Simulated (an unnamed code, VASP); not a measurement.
## In in VASP and in the unnamed code

Contents of INCAR:

```
PREC     = Accurate       # precision mode
ENCUT    = 520            # plane-wave cutoff, eV
EDIFF    = 1E-6           # SCF threshold, eV
ISMEAR   = -1             # smearing method
SIGMA    = 0.1            # smearing width, eV
LREAL    = F              # projectors in reciprocal space
LASPH    = T              # aspherical terms in the spheres
NELM     = 80             # most SCF steps
ALGO     = Normal         # electronic algorithm
ISIF     = 2              # what is computed and relaxed
LWAVE    = F              # write WAVECAR
LCHARG   = F              # write CHGCAR
NBANDS   = 12             # bands
```

KPOINTS

```
regular mesh
0
Gamma
  14 14 14
```

POSCAR

```
In
1.0
   -1.8387316994      1.8387316994      1.8387316994
    1.8387316994     -1.8387316994      1.8387316994
    1.8387316994      1.8387316994     -1.8387316994
In
1
Direct
    0.0000000000      0.0000000000      0.0000000000
```

Input for the unnamed code:

```yaml
crystal:
  lattice:
    - [-1.8387316994, 1.8387316994, 1.8387316994]
    - [1.8387316994, -1.8387316994, 1.8387316994]
    - [1.8387316994, 1.8387316994, -1.8387316994]
  atoms:
    - { symbol: In, position: [0.0, 0.0, 0.0] }
hamiltonian:
  xc: lda
  pseudopotentials:
    kind: paw
    paw:
      In: "pseudopotentials/In.paw"
basis:
  ecutwfc: 420
  fft_grid_basis: typed
kpoints:
  mp_grid: { grid: [14, 14, 14], shift: [0, 0, 0] }
magnetization:
  spin_polarized: false
scf:
  occupations: { method: fermi_dirac, width: 0.1 }
  lower_state_search: "off"
output:
  stress: true
  write_density: true
  write_potential: true
  elf: true
  volumetric_format: npy
```

Alike in both runs: task single point; functional LDA; k mesh 14 × 14 × 14; occupations fermi-dirac, width 0.1 eV; no spin polarisation.

```csv
,VASP,unnamed code
version,VASP 6.6.1,unnamed code
potentials or method,"VASP PAW LDA potentials, release 64 (In_d), cutoff 520 eV","plane waves (420 eV) with PAW, scalar-relativistic"
valence electrons in the cell,13,13
```

```csv
,VASP,unnamed code,unnamed code less VASP
pressure (GPa),-0.1,-0.1,-0.03
```

LDA's correlation is that of Perdew and Zunger in VASP and of Perdew and Wang (1992) in the unnamed code.
